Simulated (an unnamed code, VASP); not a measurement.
## One calculation of GdSbTe3, two programs

```xyz
5
Lattice="5.8326 0.0000 0.0000 0.0000 5.8326 0.0000 0.0000 0.0000 5.8326" Properties=species:S:1:pos:R:3 pbc="T T T"
Gd    2.9163    2.9163    2.9163
Sb    0.0000    0.0000    0.0000
Te    2.9163    0.0000    2.9163
Te    2.9163    2.9163    0.0000
Te    0.0000    2.9163    2.9163
```

Change from the starting cell: species swapped into the SrTiO3 type (Pm-3m, No. 221).

Alike in both runs: functional PBE; k mesh 4 × 4 × 4; occupations gaussian, width 0.1 eV; collinear spin.

The unnamed code relaxed the structure, and its values are those at the end. VASP's run is a single point on that final structure, the one shown.

```csv
,VASP,unnamed code
version,VASP 6.6.1,unnamed code
potentials or method,"VASP PAW PBE potentials, release 64 (Gd, Sb, Te)","scalar-relativistic, plane waves, PAW"
plane-wave cutoff (eV),520,420
valence electrons in the cell,41,81
```

|  | VASP | unnamed code | unnamed code less VASP |
| --- | --- | --- | --- |
| gap on the k mesh at the Fermi level (eV) | none | none | - |
| pressure (GPa) | 0.3 | 0.3 | +0.01 |
| net moment per atom (μB) | 1.40 | 1.40 | -0.001 |
| size of the moment on the site where the two differ most (μB) | 0.32 | 0.66 | +0.347 |

Site moments also hang on the region over which each program counts them. A gap of «none» marks a metal or a gap that the smearing closes. With one functional, cell and mesh, what is left measures potentials, basis and numerics. VASP's potentials hold 41 valence electrons a cell and the unnamed code's 81, so a difference there can come from the potentials and not from the codes.

Neither program's run includes spin-orbit coupling.

Run times:

|  | unnamed code | VASP |
| --- | --- | --- |
| wall time | 85 s | not given |
| run on | 1 thread | 1 core |
| processor | Intel Xeon Platinum 8488C (Sapphire Rapids) | Intel Xeon Platinum 8488C (Sapphire Rapids) |
| launch command | `dft run input.yaml --threads 1 --pin off --max-ram 2560MiB --backend cpu --events-out ev --progress --plain --runs-dir out` | `mpirun -np 1 vasp_std > vasp.out` |

Each run was timed once on a host shared with other jobs, which can slow it. The unnamed code's time covers its whole relaxation, of 8 steps. The unnamed code was a development build. These times show the scale of the cost.
